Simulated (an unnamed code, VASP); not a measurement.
# One calculation of BN, two programs

```
CELL_PARAMETERS angstrom
2.49824 0.00000 0.00000
-1.24912 2.16354 0.00000
0.00000 0.00000 6.63570
ATOMIC_POSITIONS crystal
N 0.66667 0.33333 0.25000
N 0.33333 0.66667 0.75000
B 0.66667 0.33333 0.75000
B 0.33333 0.66667 0.25000
```

Alike in both runs: task relaxation of cell and atoms; functional PBE-based screened hybrid with a share of 0.25 of exact exchange and HFSCREEN = 0.3; k mesh 6 × 6 × 2; occupations fermi-dirac, width 0.05 eV; no spin polarisation.

|  | VASP | unnamed code |
| --- | --- | --- |
| version | VASP 6.6.1 | unnamed code |
| potentials or method | VASP PAW PBE potentials, release 64 (N, B) | unnamed-code PAW |
| plane-wave cutoff (eV) | 600 | 420 |
| valence electrons in the cell | 16 | 16 |

The unnamed code gave:

```
gap on the k mesh at the Fermi level, each at its own relaxed structure (eV) : 5.34
relaxed volume (Å³/atom)                                                     : 10.73
relaxed length of the cell vector where the two differ most in proportion (Å)              : 7.960
```

Problem. Which values does VASP return?

Solution. gap on the k mesh at the Fermi level, each at its own relaxed structure (eV): 5.52; relaxed volume (Å³/atom): 10.19; relaxed length of the cell vector where the two differ most in proportion (Å): 7.551.

VASP's potentials were made for PBE, not for PBE-based screened hybrid. One of these differences is far larger than is usual between the two programs; its cause wasn't traced.

The k mesh is coarse, so the values compare programs but aren't converged. Noted on the unnamed code's run: the volume moved by over 15 %; the plane-wave basis is chosen anew once the cell has moved, so the energies of steps on either side of that aren't comparable.

How long it took:

- unnamed code: 117 s of wall time on 2 threads of an Arm Neoverse V1, started by `dft run input.yaml --threads 2 --pin off --max-ram 5632MiB --backend cpu --events-out ev --progress --plain --runs-dir out`.

Each run was timed once on a shared host, so it is rough. The unnamed code's time covers its whole relaxation, of 22 steps. The unnamed code was a development build. These times show the scale of the cost.
